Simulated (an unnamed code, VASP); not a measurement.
# One calculation of AlAu2, two programs

```
CELL_PARAMETERS angstrom
-1.63790 1.63790 4.40530
1.63790 -1.63790 4.40530
1.63790 1.63790 -4.40530
ATOMIC_POSITIONS crystal
Al 0.00000 0.00000 0.00000
Au 0.65704 0.65704 0.00000
Au 0.34296 0.34296 0.00000
```

Alike in both runs: task single point; functional LDA; k mesh 16 × 16 × 16; occupations gaussian, width 0.15 eV; no spin polarisation.

|  | VASP | unnamed code |
| --- | --- | --- |
| version | VASP 6.6.1 | unnamed code |
| potentials or method | VASP PAW LDA potentials, release 64 (Al, Au) | scalar-relativistic, plane waves, PAW |
| plane-wave cutoff (eV) | 520 | 420 |
| valence electrons in the cell | 25 | 41 |

The unnamed code gave:

| Property | Result |
| --- | --- |
| gap on the k mesh at the Fermi level (eV) | none |
| pressure (GPa) | -0.4 |
| traceless stress, the component that is largest in VASP (GPa) | -1.74 |
| rms of the force components (eV/Å) | 0.108 |

**Question.** What did VASP give for the same quantities?

**Answer.** gap on the k mesh at the Fermi level (eV): none; pressure (GPa): -0.1; traceless stress, the component that is largest in VASP (GPa): -1.64; rms of the force components (eV/Å): 0.102.

LDA's correlation is that of Perdew and Zunger in VASP and of Perdew and Wang (1992) in the unnamed code. Atom by atom the forces differ by 0.006 eV/Å (rms over components). A gap of «none» marks a metal or a gap that the smearing closes. VASP's potentials hold 25 valence electrons a cell and the unnamed code's 41, so a difference there can come from the potentials and not from the codes.

Spin-orbit coupling is off throughout.

Time and hardware:

|  | VASP | unnamed code |
| --- | --- | --- |
| wall time | not given | 14 s |
| run on | 1 core | 2 threads |
| processor | Intel Xeon 8259CL | Arm Neoverse V1 |
| launch command | `mpirun -np 1 vasp_std > vasp.out` | `dft run input.yaml --threads 2 --pin off --max-ram 4096MiB --backend cpu --events-out ev --progress --plain --runs-dir out` |

Each run was timed once on a shared host, so it is rough. A run may also have computed things that aren't shown. The unnamed code was a development build. These times show the scale of the cost.
